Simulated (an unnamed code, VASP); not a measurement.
**BN in VASP and in the unnamed code**

```xyz
2
Lattice="0.0000 1.8770 1.7734 1.8770 0.0000 1.7734 1.8770 1.8770 0.0000" Properties=species:S:1:pos:R:3 pbc="T T T"
B     0.0000    0.0000    0.0000
N     0.9385    0.9385    0.8867
```

Change from the starting cell: epitaxial_xy strain +4.0%.

Alike in both runs: task single point; functional HSE06; k mesh 8 × 8 × 8; no spin polarisation.

|  | VASP | unnamed code |
| --- | --- | --- |
| version | VASP 6.6.1 | unnamed code |
| potentials or method | VASP PAW PBE potentials, release 64 (B, N) | plane waves, PAW |
| plane-wave cutoff (eV) | 520 | 420 |
| occupations | gaussian, width 0.01 eV | fixed |
| valence electrons in the cell | 8 | 8 |

The unnamed code gave:

| Item | Value |
| --- | --- |
| gap on the k mesh at the Fermi level (eV) | 4.78 |
| pressure (GPa) | -25.6 |
| traceless stress, the component that is largest in VASP (GPa) | 21.42 |

Q: What did VASP give for the same quantities?

A: gap on the k mesh at the Fermi level (eV): 4.77; pressure (GPa): -25.3; traceless stress, the component that is largest in VASP (GPa): 21.41.

The unnamed code's warnings: stress exchange threshold loose, stress scf threshold loose.

Cost of the runs:

|  | VASP | unnamed code |
| --- | --- | --- |
| wall time | not given | 38 s |
| run on | 1 core | 4 threads |
| processor | Intel Xeon 8259CL | Intel Xeon at 2.5 GHz (Skylake/Cascade Lake) |
| launch command | `mpirun -np 1 vasp_std > vasp.out` | `dft run input.yaml --threads 4 --pin off --max-ram 4608MiB --backend cpu --events-out ev --progress --plain --runs-dir out` |

Each time is that of a single run on a shared host, so it is rough. A run may also have computed things that aren't shown. The unnamed code was a development build. These times show the scale of the cost.
